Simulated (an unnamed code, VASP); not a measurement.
# Te: VASP beside the unnamed code

```
CELL_PARAMETERS angstrom
8.69319 0.00000 0.00000
0.00000 8.69319 0.00000
0.00000 0.00000 3.10113
ATOMIC_POSITIONS crystal
Te 0.24708 0.25292 0.00000
Te 0.25292 0.75292 0.00000
Te 0.75292 0.74708 0.00000
Te 0.74708 0.24708 0.00000
Te 0.00000 0.00000 0.00000
Te 0.50000 0.50000 0.00000
```

Alike in both runs: functional PBE; k mesh 6 × 6 × 12; occupations gaussian, width 0.1 eV; no spin polarisation.

The unnamed code relaxed the structure, and its values are those at the end. VASP's run is a single point on that final structure, the one shown.

```csv
,VASP,unnamed code
version,VASP 6.6.1,unnamed code
potentials or method,"VASP PAW PBE potentials, release 64 (Te)","scalar-relativistic, plane waves, PAW"
plane-wave cutoff (eV),520,420
valence electrons in the cell,36,96
```

```csv
,VASP,unnamed code,unnamed code less VASP
gap on the k mesh at the Fermi level (eV),none,none,-
pressure (GPa),0.0,0.0,+0.04
```

A gap of «none» marks a metal or a gap that the smearing closes. VASP's potentials hold 36 valence electrons a cell and the unnamed code's 96, so a difference there can come from the potentials and not from the codes.

Neither program's run includes spin-orbit coupling.

Cost of the runs:

|  | VASP | unnamed code |
| --- | --- | --- |
| wall time | not given | 181 s |
| run on | 1 core | 1 thread |
| processor | Intel Xeon Platinum 8488C (Sapphire Rapids) | Arm Neoverse V2 |
| launch command | `mpirun -np 1 vasp_std > vasp.out` | `dft run input.yaml --threads 1 --pin off --max-ram 2560MiB --backend cpu --events-out ev --progress --plain --runs-dir out` |

Each run was timed once on a shared host, so it is rough. The unnamed code's time covers its whole relaxation, of 4 steps. The unnamed code was a development build.
